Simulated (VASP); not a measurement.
A run of VASP 6.6.1 is set up as follows.

The input POSCAR:

```
Ir
1.0
   -1.5554577025      1.5554577025      1.5554577025
    1.5554577025     -1.5554577025      1.5554577025
    1.5554577025      1.5554577025     -1.5554577025
Ir
1
Direct
    0.0000000000      0.0000000000      0.0000000000
```

INCAR.step1

```
SYSTEM = Ir
PREC = Accurate ; ENCUT = 550
ISMEAR = 0 ; SIGMA = 0.05
LREAL = .FALSE. ; LASPH = .TRUE.
NELM = 120 ; NBANDS = 10
GGA = PE ; ALGO = Normal
EDIFF = 1E-5 ; LWAVE = .TRUE.
LCHARG = .FALSE. ; GGA_COMPAT = .FALSE.
```

File INCAR.step2:

```
SYSTEM = Ir
PREC = Accurate ; ENCUT = 550
EDIFF = 1E-6 ; ISMEAR = 0
SIGMA = 0.05 ; LREAL = .FALSE.
LASPH = .TRUE. ; NELM = 120
ALGO = Normal ; ISIF = 2
LWAVE = .FALSE. ; LCHARG = .FALSE.
METAGGA = R2SCAN ; LMIXTAU = .TRUE.
NBANDS = 10 ; ISTART = 1
GGA_COMPAT = .FALSE.
```

KPOINTS

```
Automatic mesh
0
G
  18 18 18
  0 0 0
```

Potentials or basis: VASP PAW PBE potentials, release 64 (Ir).

Launch:

```console
$ cat potpaw_PBE.64/Ir/POTCAR > POTCAR
$ cp INCAR.step1 INCAR
$ mpirun -np 1 vasp_std > vasp.out
$ cp INCAR.step2 INCAR
$ mpirun -np 1 vasp_std > vasp.out
```

Problem. Estimate the band gap on the k mesh.

Solution. Zero (an odd number of electrons rules out a gap without spin polarisation).

Problem. What does it give for the pressure?

Solution. -5.0 GPa.

Caveat: the cell stands under tension; the PAW data sets were made with another functional, which shifts forces and pressure a little; spin-orbit coupling is left out, which moves the levels of the heavy elements.

The r2SCAN single point behind this took 2.8 min on one MPI rank of Intel Xeon 8481C. The host was shared with other jobs.
